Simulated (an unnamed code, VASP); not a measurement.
**Mo in VASP and in the unnamed code**

INCAR

```
  ALGO = Normal
  DIPOL = 0.5 0.5 0.652
  EDIFF = 1E-6
  ENCUT = 400
  GGA = PE
  GGA_COMPAT = F
  IDIPOL = 3
  ISIF = 2
  ISMEAR = 1
  LASPH = T
  LCHARG = F
  LDIPOL = T
  LREAL = F
  LWAVE = F
  NBANDS = 36
  NELM = 120
  NELMDL = -8
  PREC = Accurate
  SIGMA = 0.1
```

The input KPOINTS:

```
k-points
0
Gamma
  10 10 1
```

File POSCAR:

```
Mo
1.0
    3.2164573902      0.0000000000      0.0000000000
    0.0000000000      3.2164573902      0.0000000000
    0.0000000000      0.0000000000     25.2199260982
Mo
4
Direct
    0.0000000000      0.5000000000      0.5634348840
    0.5000000000      0.0000000000      0.6205165260
    0.0000000000      0.5000000000      0.6862329443
    0.5000000000      0.0000000000      0.7390207500
```

Input for the unnamed code:

```yaml
crystal:
  lattice:
    - [3.2164573902, 0.0, 0.0]
    - [0.0, 3.2164573902, 0.0]
    - [0.0, 0.0, 25.2199260982]
  atoms:
    - { symbol: Mo, position: [0.0, 0.5, 0.563434884] }
    - { symbol: Mo, position: [0.5, 0.0, 0.620516526] }
    - { symbol: Mo, position: [0.0, 0.5, 0.6862329443] }
    - { symbol: Mo, position: [0.5, 0.0, 0.73902075] }
basis:
  ecutwfc: 420
kpoints:
  mp_grid: { grid: [10, 10, 1] }
hamiltonian:
  xc: pbe
scf:
  occupations: { method: methfessel_paxton, width: 0.1 }
  n_extra_bands: 7
  max_iter: 160
output:
  forces: true
  eigenvalues: true
  write_density: true
  write_potential: true
  elf: true
  volumetric_format: npy
efield:
  axis: 3
  dipole_correction: true
```

Alike in both runs: task single point; functional PBE; k mesh 10 × 10 × 1; occupations methfessel-paxton of order 1, width 0.1 eV; no spin polarisation.

|  | VASP | unnamed code |
| --- | --- | --- |
| version | VASP 6.6.1 | unnamed code |
| potentials or method | VASP PAW PBE potentials, release 64 (Mo_sv) | scalar-relativistic, plane waves, PAW |
| plane-wave cutoff (eV) | 400 | 420 |
| valence electrons in the cell | 56 | 56 |

VASP gave:

| Property | Result |
| --- | --- |
| gap on the k mesh at the Fermi level (eV) | none |
| rms of the force components (eV/Å) | 0.492 |

**Question.** Estimate the unnamed code's values.

**Answer.** gap on the k mesh at the Fermi level (eV): none; rms of the force components (eV/Å): 0.500.

Atom by atom the forces differ by 0.014 eV/Å (rms over components). A gap of «none» marks a metal or a gap that the smearing closes. The unnamed code's warnings: xc potential rough in thin density.

Cost of the runs:

|  | VASP | unnamed code |
| --- | --- | --- |
| wall time | not given | 13 s |
| run on | 1 core | 2 threads |
| processor | Intel Xeon 8259CL | AMD EPYC 7R43 (Zen 3) |
| launch command | `mpirun -np 1 vasp_std > vasp.out` | `dft run input.yaml --threads 2 --pin off --max-ram 5120MiB --backend cpu --events-out ev --progress --plain --runs-dir out` |

Each run was timed once on a host shared with other jobs, which can slow it. A time includes anything else that the run computed. The unnamed code was a development build.
